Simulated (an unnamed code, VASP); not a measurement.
# One calculation of Cr, two programs

```xyz
6
Lattice="2.4148 0.0000 0.0000 -0.8049 2.2766 0.0000 0.0000 0.0000 24.8582" Properties=species:S:1:pos:R:3 pbc="T T T"
Cr    0.8049    1.1383    7.5000
Cr    0.0000    0.0000    9.4716
Cr    0.8049    1.1383   11.4433
Cr    0.0000    0.0000   13.4149
Cr    0.8049    1.1383   15.3865
Cr    0.0000    0.0000   17.3582
```

Alike in both runs: task single point; functional LDA; k mesh 15 × 15 × 1; occupations gaussian, width 0.1 eV; no spin polarisation.

|  | VASP | unnamed code |
| --- | --- | --- |
| version | VASP 6.6.1 | unnamed code |
| potentials or method | VASP PAW LDA potentials, release 64 (Cr_pv) | scalar-relativistic, plane waves, PAW |
| plane-wave cutoff (eV) | 520 | 420 |
| valence electrons in the cell | 72 | 84 |

```tsv
	VASP	unnamed code	unnamed code less VASP
gap on the k mesh at the Fermi level (eV)	none	none	-
rms of the force components (eV/Å)	0.244	0.249	+0.0046
```

LDA's correlation is that of Perdew and Zunger in VASP and of Perdew and Wang (1992) in the unnamed code. Atom by atom the forces differ by 0.005 eV/Å (rms over components). A gap of «none» marks a metal or a gap that the smearing closes. VASP's potentials hold 72 valence electrons a cell and the unnamed code's 84, so a difference there can come from the potentials and not from the codes. The unnamed code's warnings: xc potential rough in thin density.

Cost of the runs:

|  | VASP | unnamed code |
| --- | --- | --- |
| wall time | not given | 8.6 s |
| run on | 1 core | 4 threads |
| processor | Intel Xeon Platinum 8559C (Emerald Rapids) | Intel Xeon 6975P-C (Granite Rapids) |
| launch command | `mpirun -np 1 vasp_std > vasp.out` | `dft run input.yaml --threads 4 --pin off --max-ram 8192MiB --backend cpu --events-out ev --progress --plain --runs-dir out` |

Each run was timed once on a shared host, so it is rough. A time includes anything else that the run computed. The unnamed code was a development build. These times show the scale of the cost.
